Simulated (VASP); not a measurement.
# Li3Si2N3 (P-3m1) in VASP: single point with PBE

Aim: the single point of Li3Si2N3 with PBE.

Program: VASP 6.6.1. These are calculated values, not measurements. Logs are shortened: lines on timing, memory, paths and dates and some standing lists are left out, and cuts for length are marked.

**1. The cell of the first run**

Symmetry: P-3m1, No. 164, trigonal system. The conventional cell has a = 3.853 Å, b = 3.853 Å, c = 9.358 Å, α = 90.00°, β = 90.00°, γ = 120.00°. Within 2.7 Å of Li (site symmetry 3m) lie 3 N at 2.06 Å. Within 2.6 Å of Li (site symmetry -3m) lie 6 N at 1.93 Å. Within 3.0 Å of Si (site symmetry 3m) lie 1 Si at 2.24 Å and 3 Li at 2.88 Å. N (site symmetry 2/m) has 4 N at 1.93 Å and 4 Li at 1.93 to 2.06 Å within 2.6 Å.

The cell was generated, and may not be a known phase.

**2. Single point, PBE**

INCAR reads:

```
PREC     = Accurate       # precision mode
ENCUT    = 750            # plane-wave cutoff, eV
EDIFF    = 1E-6           # SCF threshold, eV
ISMEAR   = 0              # smearing method
SIGMA    = 0.2            # smearing width, eV
LREAL    = False          # projectors in reciprocal space
LASPH    = True           # aspherical terms in the spheres
NELM     = 120            # most SCF steps
ALGO     = Normal         # electronic algorithm
ISIF     = 2              # what is computed and relaxed
LWAVE    = False          # write WAVECAR
LCHARG   = False          # write CHGCAR
GGA      = PE             # functional
NBANDS   = 26             # bands
GGA_COMPAT= False
```

KPOINTS reads:

```
Automatic mesh
0
Gamma
  4 4 3
```

POSCAR reads:

```
Li3Si2N3
1.0
    3.8533751994      0.0000000025      0.0000000000
   -1.9266876019      3.3371208117      0.0000000000
    0.0000000000      0.0000000000      9.3583366755
Li Si N
3 2 3
Direct
    0.3333333333      0.6666666667      0.8149125735
    0.6666666667      0.3333333333      0.1850874265
    0.0000000000      0.0000000000      0.0000000000
    0.0000000000      0.0000000000      0.3805649693
    0.0000000000      0.0000000000      0.6194350307
    0.5000000000      0.0000000000      0.0000000000
    0.0000000000      0.5000000000      0.0000000000
    0.5000000000      0.5000000000      0.0000000000
```

Potentials or basis: VASP PAW PBE potentials, release 64 (Li_sv, Si, N).

On the command line:

```sh
cat potpaw_PBE.64/Li_sv/POTCAR potpaw_PBE.64/Si/POTCAR potpaw_PBE.64/N/POTCAR > POTCAR
mpirun -np 1 vasp_std > vasp.out
```

OUTCAR:

```text
PREC = Accurate
   ENCUT = 750
   EDIFF = 1E-6
   ISMEAR = 0
   LREAL = False
   LASPH = True
   NELM = 120
   ISIF = 2
   GGA = PE

 ion  position               nearest neighbor table
   1  0.333  0.667  0.815-   6 2.06   7 2.06   8 2.06
   2  0.667  0.333  0.185-   6 2.06   7 2.06   8 2.06
   3  0.000  0.000  0.000-   8 1.93   8 1.93   7 1.93   7 1.93   6 1.93   6 1.93
   4  0.000  0.000  0.381-   5 2.24
   5  0.000  0.000  0.619-   4 2.24
   6  0.500  0.000  0.000-   3 1.93   3 1.93   1 2.06   2 2.06
   7  0.000  0.500  0.000-   3 1.93   3 1.93   1 2.06   2 2.06
   8  0.500  0.500  0.000-   3 1.93   3 1.93   1 2.06   2 2.06

  LATTYP: Found a hexagonal cell.
 ALAT       =     3.8533751994
 C/A-ratio  =     2.4286076988

  Lattice vectors:

 A1 = (   3.8533751994,   0.0000000025,   0.0000000000)
 A2 = (  -1.9266876019,   3.3371208117,   0.0000000000)
 A3 = (   0.0000000000,   0.0000000000,   9.3583366755)

Analysis of symmetry for initial positions (statically):
=====================================================================
 Subroutine PRICEL returns:
 Original cell was already a primitive cell.

 Routine SETGRP: Setting up the symmetry group for a
 hexagonal supercell.

 Subroutine GETGRP returns: Found 12 space group operations
 (whereof 12 operations were pure point group operations)
 out of a pool of 24 trial point group operations.

The static configuration has the point symmetry D_3d.

Analysis of symmetry for dynamics (positions and initial velocities):
=====================================================================
 Subroutine PRICEL returns:
 Original cell was already a primitive cell.

 Routine SETGRP: Setting up the symmetry group for a
 hexagonal supercell.

 Subroutine GETGRP returns: Found 12 space group operations
 (whereof 12 operations were pure point group operations)
 out of a pool of 24 trial point group operations.

The dynamic configuration has the point symmetry D_3d.

 Subroutine INISYM returns: Found 12 space group operations
 (whereof 12 operations are pure point group operations),
 and found     1 'primitive' translations

----------------------------------------------------------------------------------------

                                     Primitive cell
[... 89 lines left out ...]
   EDIFFG = 0.1E-04   stopping-criterion for IOM
   NSW    =      0    number of steps for IOM
   IBRION =     -1    ionic relax: 0-MD 1-quasi-New 2-CG
   NFREE  =      0    steps in history (QN), initial steepest desc. (CG)
   ISIF   =      2    stress and relaxation
   ISYM   =      2    0-nonsym 1-usesym 2-fastsym
   POTIM  = 0.5000    time-step for ionic-motion
   TEBEG  =    0.0;   TEEND  =   0.0 temperature during run
   PSTRESS=    0.0 pullay stress
   NELECT =      32.0000    total number of electrons
   NUPDOWN=      -1.0000    fix difference up-down
   EMIN   =  10.00;   EMAX   =-10.00  energy-range for DOS
   EFERMI =   0.00;   METHOD = LEGACY
   ISMEAR =     0;   SIGMA  =   0.20  broadening in eV -4-tet -1-fermi 0-gaus
   EFERMI_NEDOS =   21; number of points for ismear=-14 and -15
   IALGO  =     38    algorithm
   IMIX   =      4    mixing-type and parameters
     AMIX     =   0.40;   BMIX     =  1.00
     AMIX_MAG =   1.60;   BMIX_MAG =  1.00
  volume/ion in A,a.u.               =      15.04       101.51
  Fermi-wavevector in a.u.,A,eV,Ry     =   1.052739  1.989389 15.078795  1.108260
  Thomas-Fermi vector in A             =   2.187834
   LORBIT       =      0    0 simple, 1 ext, 2 COOP (PROOUT), +10 PAW based schemes
   GGA     = PE    functional components
   LHFCALC =     F    Hartree Fock is set to
   AEXX    =    0.0000 exact exchange contribution
   IVDW    =     0    specifies the selected vdW correction
   LEPSILON=     F    determine dielectric tensor
   LRPA    =     F    only Hartree local field effects (RPA)
 non-spin polarized calculation
 Gauss-broadening in eV      SIGMA  =   0.20
  energy-cutoff  :      750.00
  volume of cell :      120.34
 maximum number of plane-waves:      5627
 NGX is ok and might be reduce to    36

 number of electron      31.9999998 magnetization

 Free energy of the ion-electron system (eV)
  ---------------------------------------------------
  ext. energy  EPLUGINS =         0.00000000
  ---------------------------------------------------
  free energy    TOTEN  =       -32.42445899 eV

  energy without entropy =      -32.26666937  energy(sigma->0) =      -32.34556418

 E-fermi :   2.3054     XC(G=0):  -8.7769

 val. band max:        2.2917003126   @ k =   0.5000   0.0000   0.3333
 cond. band min:       2.3093025878   @ k =   0.0000   0.2500   0.3333
 fundamental gap:      0.0176022752
 Fermi energy:         2.3053993565

 k-point     1 :       0.0000    0.0000    0.0000
  band No.  band energies     occupation
      1     -42.7350      2.00000
      2     -42.7338      2.00000
      3     -41.8723      2.00000
      4     -15.5232      2.00000
      5      -7.9779      2.00000
      6      -7.9779      2.00000
[... 250 lines left out ...]
     25       8.7034      0.00000
     26       9.4479      0.00000

------------------------ aborting loop because EDIFF is reached ----------------------------------------

  FORCE on cell =-STRESS in cart. coord.  units (eV):
  Direction    XX          YY          ZZ          XY          YZ          ZX
  --------------------------------------------------------------------------------------
  -------------------------------------------------------------------------------------
  Total       -0.0360018     -0.0360018      0.0383433      0.0000000     -0.0000000      0.0000000
  in kB       -0.4793177     -0.4793177      0.5104911      0.0000000     -0.0000000      0.0000000
  external PRESSURE =      -0.1493814 kB  Pullay stress =       0.0000000 kB

 VOLUME and BASIS-vectors are now :
 -----------------------------------------------------------------------------
  energy-cutoff  :      750.00
  volume of cell :      120.34
      direct lattice vectors                 reciprocal lattice vectors
     3.853375199  0.000000003  0.000000000     0.259512751  0.149829757  0.000000000
    -1.926687602  3.337120812  0.000000000    -0.000000000  0.299659514  0.000000000
     0.000000000  0.000000000  9.358336676     0.000000000  0.000000000  0.106856596

 POSITION                                       TOTAL-FORCE (eV/Angst)
 -----------------------------------------------------------------------------------
     -0.00000      2.22475      7.62623         0.000000     -0.000000     -0.001284
      1.92669      1.11237      1.73211        -0.000000      0.000000      0.001284
      0.00000      0.00000      0.00000         0.000000     -0.000000      0.000000
      0.00000      0.00000      3.56146         0.000000      0.000000      0.014666
      0.00000      0.00000      5.79688         0.000000     -0.000000     -0.014666
      1.92669      0.00000      0.00000         0.000000     -0.000000      0.000000
     -0.96334      1.66856      0.00000         0.000000     -0.000000      0.000000
      0.96334      1.66856      0.00000         0.000000     -0.000000      0.000000
 -----------------------------------------------------------------------------------
    total drift:                                0.000000      0.000000      0.000000

  FREE ENERGIE OF THE ION-ELECTRON SYSTEM (eV)
  ---------------------------------------------------
  free  energy   TOTEN  =       -32.4244589931 eV

  energy  without entropy=      -32.2666693738  energy(sigma->0) =      -32.34556418
```

OSZICAR:

```text
N       E                     dE             d eps       ncg     rms          rms(c)
DAV:   1     0.204601043443E+03    0.20460E+03   -0.16119E+04   468   0.152E+03
DAV:   2    -0.931626480656E+01   -0.21392E+03   -0.19226E+03   564   0.313E+02
DAV:   3    -0.387278103489E+02   -0.29412E+02   -0.28332E+02   736   0.102E+02
DAV:   4    -0.417260724126E+02   -0.29983E+01   -0.29757E+01   736   0.274E+01
DAV:   5    -0.418535189805E+02   -0.12745E+00   -0.12740E+00   680   0.530E+00    0.141E+01
DAV:   6    -0.433921800422E+02   -0.15387E+01   -0.18527E+01   658   0.283E+01    0.172E+01
DAV:   7    -0.324980719275E+02    0.10894E+02   -0.52721E+00   600   0.157E+01    0.400E+00
DAV:   8    -0.325009544863E+02   -0.28826E-02   -0.18076E+00   550   0.552E+00    0.269E+00
DAV:   9    -0.324469349939E+02    0.54019E-01   -0.22039E-01   646   0.242E+00    0.948E-01
DAV:  10    -0.324233960844E+02    0.23539E-01   -0.69671E-02   638   0.106E+00    0.250E-01
DAV:  11    -0.324240793271E+02   -0.68324E-03   -0.70528E-03   590   0.427E-01    0.121E-01
DAV:  12    -0.324243675172E+02   -0.28819E-03   -0.95624E-04   624   0.159E-01    0.477E-02
DAV:  13    -0.324244895160E+02   -0.12200E-03   -0.36262E-04   672   0.810E-02    0.321E-02
DAV:  14    -0.324244656636E+02    0.23852E-04   -0.58381E-05   596   0.329E-02    0.120E-02
DAV:  15    -0.324244594518E+02    0.62119E-05   -0.18372E-05   622   0.164E-02    0.372E-03
DAV:  16    -0.324244589931E+02    0.45864E-06   -0.23199E-06   488   0.747E-03
   1 F= -.32424459E+02 E0= -.32345564E+02  d E =-.157790E+00
```

stdout:

```text
POSCAR found type information on POSCAR LiSiN
 POSCAR found :  3 types and       8 ions
 scaLAPACK will be used
 LDA part: xc-table for (Slater+PW92), standard interpolation
 POSCAR, INCAR and KPOINTS ok, starting setup
 FFT: planning ... GRIDC
 FFT: planning ... GRID_SOFT
 FFT: planning ... GRID
 WAVECAR not read
 entering main loop
```

Wall time 61 s (1 thread of Intel Xeon 8481C, shared host); peak memory 0.32 GiB.

What came out:

```yaml
Free_energy: -32.4245 eV
Pressure: 0.0 GPa
Largest_force: 0.015 eV/Å
Band_gap_on_the_k_mesh: zero (bands 16 and 17 overlap by 2.06 eV)
```

Forces in eV/Å, atoms in the order of the input:
```
Li   0.000  0.000 -0.001
Li   0.000  0.000  0.001
Li   0.000  0.000  0.000
Si   0.000  0.000  0.015
Si   0.000  0.000 -0.015
N    0.000  0.000  0.000
N    0.000  0.000  0.000
N    0.000  0.000  0.000
```

Stress tensor (GPa, compression positive):
```
-0.05  0.00  0.00
 0.00 -0.05  0.00
 0.00  0.00  0.05
```

Levels at points of the mesh, in eV from the Fermi level:
```tsv
k point	band 12	band 13	band 14	band 15	band 16	band 17	band 18	band 19
(0.00, 0.00, 0.00)	-4.86	-1.92	0.19	0.19	1.96	1.96	4.10	4.28
(0.50, 0.00, 0.00)	-2.20	-0.80	-0.60	-0.36	-0.26	0.00	0.38	0.45
```

Caveat: the k points lie up to 0.47 Å⁻¹ apart, too coarse for converged energies and pressures of a metal.
